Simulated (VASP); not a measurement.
# ZnCd2S3: single point with PBE

The system is ZnCd2S3.

```xyz
6
Lattice="4.8577 0.0000 0.0000 0.0000 4.8577 0.0000 0.0000 0.0000 5.7106" Properties=species:S:1:pos:R:3 pbc="T T T"
Zn    2.4288    2.4288    2.8553
Cd    0.0000    2.4288    0.0000
Cd    2.4288    0.0000    0.0000
S     0.0000    2.4288    2.8553
S     2.4288    0.0000    2.8553
S     0.0000    0.0000    2.8553
```

The cell was generated, and may not be a known phase.

| Quantity | Value |
| --- | --- |
| Program | VASP 6.6.1 |
| Task | single point |
| Functional | PBE |
| Potentials or basis | VASP PAW PBE potentials, release 64 (Zn, Cd, S) |
| Cutoff | 520 eV |
| k mesh | 4 × 4 × 4 |
| Occupations | gaussian, width 0.1 eV |
| Spin | no spin polarisation |
| Dipole correction | no |
| Further INCAR settings | ALGO = Normal; EDIFF = 1e-07; NBANDS = 36 |

| Item | Value |
| --- | --- |
| Pressure | 0.1 GPa |
| Band gap on the k mesh | zero (bands 27 and 28 overlap by 2.13 eV) |

Stress tensor (GPa, compression positive):
```
0.09 0.00 0.00
0.00 0.09 0.00
0.00 0.00 0.21
```

Levels at points of the mesh, in eV from the Fermi level:
| k point | band 24 | band 25 | band 26 | band 27 | band 28 | band 29 | band 30 | band 31 |
| --- | --- | --- | --- | --- | --- | --- | --- | --- |
| (0.00, 0.00, 0.00) | -3.40 | -2.91 | -0.58 | -0.50 | 1.45 | 2.57 | 2.57 | 4.31 |
| (0.50, 0.00, 0.00) | -2.47 | -2.30 | -1.64 | -1.30 | -0.93 | 3.17 | 3.46 | 4.48 |
| (0.50, 0.50, 0.00) | -1.42 | -1.42 | -1.26 | -1.26 | -0.86 | -0.67 | 0.39 | 0.46 |
| (0.00, 0.00, 0.50) | -2.94 | -1.27 | -0.85 | 0.06 | 1.57 | 1.57 | 2.56 | 3.65 |
| (0.50, 0.00, 0.50) | -1.66 | -1.40 | -1.09 | 0.06 | 0.34 | 3.20 | 3.21 | 3.40 |
| (0.50, 0.50, 0.50) | -1.39 | -1.39 | -1.22 | -0.81 | -0.57 | 1.35 | 1.35 | 1.90 |

Run time: 38 s on 1 thread of AMD EPYC 9R45 96-Core Processor (Zen 5), on a shared host, peak memory 0.23 GiB.
